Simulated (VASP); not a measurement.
# GaO (R-3m) in VASP: single point with PBE

Aim: the single point of GaO with PBE.

Everything below comes from runs of VASP 6.6.1. Logs are shortened: lines on timing, memory, paths and dates and some standing lists are left out, and cuts for length are marked.

**1. The cell of the first run**

The structure is trigonal, space group R-3m (No. 166). Conventional cell: a = 3.109 Å, b = 3.109 Å, c = 20.875 Å, α = 90.00°, β = 90.00°, γ = 120.00°. Ga (site symmetry 3m) has 3 O at 1.94 Å and 1 Ga at 2.51 Å within 2.6 Å. O (site symmetry 3m) has 3 Ga at 1.94 Å within 2.6 Å.

**2. Single point, PBE**

The input, INCAR:

```
PREC = Accurate
ENCUT = 520
EDIFF = 1E-6
ISMEAR = 0
SIGMA = 0.02
LREAL = F
LASPH = T
NELM = 80
ALGO = Normal
ISIF = 2
LWAVE = F
LCHARG = T
GGA = PE
LELF = T
LVHAR = T
NBANDS = 27
```

The input, KPOINTS:

```
Automatic mesh
0
Gamma
  12 12 12
```

The input, POSCAR:

```
GaO
1.0
    1.5543699133      0.8974158878      6.9583001694
   -1.5543699133      0.8974158878      6.9583001694
    0.0000000000     -1.7948317757      6.9583001694
Ga O
2 2
Direct
    0.9399382550      0.9399382550      0.9399382550
    0.0600617450      0.0600617450      0.0600617450
    0.2383992215      0.2383992215      0.2383992215
    0.7616007785      0.7616007785      0.7616007785
```

Potentials or basis: VASP PAW PBE potentials, release 64 (Ga_d, O).

Launch:

```console
> cat potpaw_PBE.64/Ga_d/POTCAR potpaw_PBE.64/O/POTCAR > POTCAR
> mpirun -np 1 vasp_std > vasp.out
```

OUTCAR:

```text
PREC = Accurate
   ENCUT = 520
   EDIFF = 1E-6
   ISMEAR = 0
   LREAL = F
   LASPH = T
   NELM = 80
   ISIF = 2
   GGA = PE

 ion  position               nearest neighbor table
   1  0.940  0.940  0.940-   3 1.94   3 1.94   3 1.94   2 2.51
   2  0.060  0.060  0.060-   4 1.94   4 1.94   4 1.94   1 2.51
   3  0.238  0.238  0.238-   1 1.94   1 1.94   1 1.94
   4  0.762  0.762  0.762-   2 1.94   2 1.94   2 1.94

  LATTYP: Found a trigonal (rhomboedric) cell.
 ALAT       =     7.1860533223
 COS(alpha) =     0.9064254198

  Lattice vectors:

 A1 = (   1.5543699133,   0.8974158878,   6.9583001694)
 A2 = (  -1.5543699133,   0.8974158878,   6.9583001694)
 A3 = (   0.0000000000,  -1.7948317757,   6.9583001694)

Analysis of symmetry for initial positions (statically):
=====================================================================
 Subroutine PRICEL returns:
 Original cell was already a primitive cell.

 Routine SETGRP: Setting up the symmetry group for a
 trigonal (rhombohedral) supercell.

 Subroutine GETGRP returns: Found 12 space group operations
 (whereof 12 operations were pure point group operations)
 out of a pool of 12 trial point group operations.

The static configuration has the point symmetry D_3d.

Analysis of symmetry for dynamics (positions and initial velocities):
=====================================================================
 Subroutine PRICEL returns:
 Original cell was already a primitive cell.

 Routine SETGRP: Setting up the symmetry group for a
 trigonal (rhombohedral) supercell.

 Subroutine GETGRP returns: Found 12 space group operations
 (whereof 12 operations were pure point group operations)
 out of a pool of 12 trial point group operations.

The dynamic configuration has the point symmetry D_3d.

 Subroutine INISYM returns: Found 12 space group operations
 (whereof 12 operations are pure point group operations),
 and found     1 'primitive' translations

----------------------------------------------------------------------------------------

                                     Primitive cell

  volume of cell :      58.2375

  direct lattice vectors                    reciprocal lattice vectors
     1.554369913  0.897415888  6.958300169     0.321673751  0.185718427  0.047904420
    -1.554369913  0.897415888  6.958300169    -0.321673751  0.185718427  0.047904420
[... 87 lines left out ...]
   ENCUT  =  520.0 eV  38.22 Ry    6.18 a.u.  13.36 13.36 13.36*2*pi/ulx,y,z
   NELM   =     80;   NELMIN=  2; NELMDL= -5     # of ELM steps
   EDIFF  = 0.1E-05   stopping-criterion for ELM
   LREAL  =      F    real-space projection
   EDIFFG = 0.1E-04   stopping-criterion for IOM
   NSW    =      0    number of steps for IOM
   IBRION =     -1    ionic relax: 0-MD 1-quasi-New 2-CG
   NFREE  =      0    steps in history (QN), initial steepest desc. (CG)
   ISIF   =      2    stress and relaxation
   ISYM   =      2    0-nonsym 1-usesym 2-fastsym
   POTIM  = 0.5000    time-step for ionic-motion
   TEBEG  =    0.0;   TEEND  =   0.0 temperature during run
   PSTRESS=    0.0 pullay stress
   NELECT =      38.0000    total number of electrons
   NUPDOWN=      -1.0000    fix difference up-down
   EMIN   =  10.00;   EMAX   =-10.00  energy-range for DOS
   EFERMI =   0.00;   METHOD = LEGACY
   ISMEAR =     0;   SIGMA  =   0.02  broadening in eV -4-tet -1-fermi 0-gaus
   EFERMI_NEDOS =   21; number of points for ismear=-14 and -15
   IALGO  =     38    algorithm
   IMIX   =      4    mixing-type and parameters
     AMIX     =   0.40;   BMIX     =  1.00
     AMIX_MAG =   1.60;   BMIX_MAG =  1.00
  volume/ion in A,a.u.               =      14.56        98.25
  Fermi-wavevector in a.u.,A,eV,Ry     =   1.419935  2.683288 27.432282  2.016216
  Thomas-Fermi vector in A             =   2.540903
   LORBIT       =      0    0 simple, 1 ext, 2 COOP (PROOUT), +10 PAW based schemes
   GGA     = PE    functional components
   LHFCALC =     F    Hartree Fock is set to
   AEXX    =    0.0000 exact exchange contribution
   IVDW    =     0    specifies the selected vdW correction
   LEPSILON=     F    determine dielectric tensor
   LRPA    =     F    only Hartree local field effects (RPA)
 non-spin polarized calculation
 Gauss-broadening in eV      SIGMA  =   0.02
  energy-cutoff  :      520.00
  volume of cell :       58.24
 maximum number of plane-waves:      1585
 NGX is ok and might be reduce to    54

 number of electron      38.0000001 magnetization

 Free energy of the ion-electron system (eV)
  ---------------------------------------------------
  ext. energy  EPLUGINS =         0.00000000
  ---------------------------------------------------
  free energy    TOTEN  =       -21.45364742 eV

  energy without entropy =      -21.45364742  energy(sigma->0) =      -21.45364742

 E-fermi :   2.6871     XC(G=0): -10.0969

 val. band max:        2.5809809898   @ k =  -0.4167   0.5000   0.3333
 cond. band min:       3.6825516271   @ k =   0.5000   0.5000   0.5000
 fundamental gap:      1.1015706373
 Fermi energy:         2.6870971402

 k-point     1 :       0.0000    0.0000    0.0000
  band No.  band energies     occupation
      1     -16.1458      2.00000
      2     -16.0088      2.00000
      3     -11.1411      2.00000
      4     -11.1411      2.00000
      5     -11.1310      2.00000
      6     -11.1310      2.00000
[... 709 lines left out ...]
     26      13.2337      0.00000
     27      14.5590      0.00000

 [... further k-points ...]

------------------------ aborting loop because EDIFF is reached ----------------------------------------

  FORCE on cell =-STRESS in cart. coord.  units (eV):
  Direction    XX          YY          ZZ          XY          YZ          ZX
  --------------------------------------------------------------------------------------
  -------------------------------------------------------------------------------------
  Total        0.2075217      0.2075217      0.0227473      0.0000000     -0.0000000      0.0000000
  in kB        5.7091506      5.7091506      0.6258026      0.0000000     -0.0000000      0.0000000
  external PRESSURE =       4.0147012 kB  Pullay stress =       0.0000000 kB

 VOLUME and BASIS-vectors are now :
 -----------------------------------------------------------------------------
  energy-cutoff  :      520.00
  volume of cell :       58.24
      direct lattice vectors                 reciprocal lattice vectors
     1.554369913  0.897415888  6.958300169     0.321673751  0.185718427  0.047904420
    -1.554369913  0.897415888  6.958300169    -0.321673751  0.185718427  0.047904420
     0.000000000 -1.794831776  6.958300169     0.000000000 -0.371436853  0.047904420

 POSITION                                       TOTAL-FORCE (eV/Angst)
 -----------------------------------------------------------------------------------
      0.00000     -0.00000     19.62112         0.000000     -0.000000      0.045319
      0.00000     -0.00000      1.25378         0.000000      0.000000     -0.045319
      0.00000     -0.00000      4.97656         0.000000      0.000000     -0.046864
      0.00000     -0.00000     15.89834         0.000000     -0.000000      0.046864
 -----------------------------------------------------------------------------------
    total drift:                               -0.000000      0.000000     -0.000000

  FREE ENERGIE OF THE ION-ELECTRON SYSTEM (eV)
  ---------------------------------------------------
  free  energy   TOTEN  =       -21.4536474241 eV

  energy  without entropy=      -21.4536474241  energy(sigma->0) =      -21.45364742
```

OSZICAR:

```text
N       E                     dE             d eps       ncg     rms          rms(c)
DAV:   1     0.343953317623E+03    0.34395E+03   -0.18934E+04 10937   0.243E+03
DAV:   2     0.235464941667E+02   -0.32041E+03   -0.30287E+03 11164   0.522E+02
DAV:   3    -0.228420197952E+02   -0.46389E+02   -0.45779E+02 11886   0.157E+02
DAV:   4    -0.245818476745E+02   -0.17398E+01   -0.17331E+01 12840   0.329E+01
DAV:   5    -0.246156705310E+02   -0.33823E-01   -0.33806E-01 11827   0.424E+00    0.105E+01
DAV:   6    -0.215421408117E+02    0.30735E+01   -0.11951E+01 16521   0.425E+01    0.399E+00
DAV:   7    -0.214772042259E+02    0.64937E-01   -0.11098E+00 12042   0.977E+00    0.223E+00
DAV:   8    -0.214603905969E+02    0.16814E-01   -0.25591E-01 11701   0.378E+00    0.660E-01
DAV:   9    -0.214528196229E+02    0.75710E-02   -0.30353E-02 15863   0.210E+00    0.135E-01
DAV:  10    -0.214535734111E+02   -0.75379E-03   -0.40470E-03 10829   0.478E-01    0.322E-02
DAV:  11    -0.214536468450E+02   -0.73434E-04   -0.23911E-04 12527   0.200E-01    0.243E-02
DAV:  12    -0.214536457960E+02    0.10490E-05   -0.30869E-05 11709   0.474E-02    0.773E-03
DAV:  13    -0.214536474535E+02   -0.16575E-05   -0.75886E-06 11275   0.187E-02    0.231E-03
DAV:  14    -0.214536474241E+02    0.29456E-07   -0.60083E-07  8194   0.715E-03
   1 F= -.21453647E+02 E0= -.21453647E+02  d E =-.511888E-16
```

Wall time 15 min (1 thread of Intel Xeon 8481C, shared host); peak memory 0.55 GiB.

Results:

```yaml
Free_energy: -21.4536 eV
Pressure: 0.4 GPa
Largest_force: 0.047 eV/Å
Band_gap_on_the_k_mesh: 1.10 eV (least direct gap 1.27 eV)
```

Forces in eV/Å, atoms in the order of the input:
```
Ga   0.000  0.000  0.045
Ga   0.000  0.000 -0.045
O    0.000  0.000 -0.047
O    0.000  0.000  0.047
```

Levels at points of the mesh, in eV from the valence-band top:
| k point | band 15 | band 16 | band 17 | band 18 | band 19 | band 20 | band 21 | band 22 | band 23 | band 24 |
| --- | --- | --- | --- | --- | --- | --- | --- | --- | --- | --- |
| (0.00, 0.00, 0.00) | -2.08 | -2.08 | -2.07 | -2.07 | -1.08 | 1.87 | 4.33 | 9.55 | 10.28 | 10.28 |
| (0.50, 0.00, 0.00) | -3.14 | -3.08 | -2.90 | -2.75 | -0.16 | 3.04 | 5.50 | 5.52 | 9.43 | 9.45 |
| (0.50, 0.50, 0.00) | -3.20 | -3.02 | -2.82 | -2.62 | -0.37 | 2.74 | 5.68 | 5.78 | 9.40 | 9.40 |
| (0.50, 0.50, 0.50) | -2.11 | -2.11 | -2.04 | -2.04 | -0.17 | 1.10 | 4.68 | 8.49 | 10.34 | 10.34 |

A k mesh can miss the band edges.
